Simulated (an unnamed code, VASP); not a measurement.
MoS2: VASP beside the unnamed code

```
CELL_PARAMETERS angstrom
3.12233 0.00000 0.00000
-1.56116 2.70401 0.00000
0.00000 0.00000 12.08257
ATOMIC_POSITIONS crystal
Mo 0.66667 0.33333 0.25000
Mo 0.33333 0.66667 0.75000
S 0.66667 0.33333 0.62137
S 0.33333 0.66667 0.37863
S 0.66667 0.33333 0.87863
S 0.33333 0.66667 0.12137
```

Alike in both runs: task relaxation of cell and atoms; functional LDA; k mesh 12 × 12 × 4; occupations gaussian, width 0.02 eV; no spin polarisation.

|  | VASP | unnamed code |
| --- | --- | --- |
| version | VASP 6.6.1 | unnamed code |
| potentials or method | VASP PAW LDA potentials, release 64 (Mo_sv, S) | scalar-relativistic, plane waves, PAW |
| plane-wave cutoff (eV) | 600 | 420 |
| valence electrons in the cell | 52 | 52 |

The unnamed code gave:

* gap on the k mesh at the Fermi level, each at its own relaxed structure (eV): 0.73
* relaxed volume (Å³/atom): 17.00
* relaxed length of the cell vector where the two differ most in proportion (Å): 12.083

Estimate VASP's values.

gap on the k mesh at the Fermi level, each at its own relaxed structure (eV): 0.74; relaxed volume (Å³/atom): 17.01; relaxed length of the cell vector where the two differ most in proportion (Å): 12.077.

The unnamed code warns that its potentials were made for another functional, while VASP's fit it. LDA's correlation is that of Perdew and Zunger in VASP and of Perdew and Wang (1992) in the unnamed code.

Cost of the runs:

- unnamed code: 3.1 s of wall time on 4 threads of an Intel Xeon 6975P-C (Granite Rapids), started by `dft run input.yaml --threads 4 --pin off --max-ram 10240MiB --backend cpu --events-out ev --progress --plain --runs-dir out`.

Each time is that of a single run on a host shared with other jobs, which can slow it. The unnamed code's time covers its whole relaxation, of 2 steps. The unnamed code was a development build. These times show the scale of the cost.
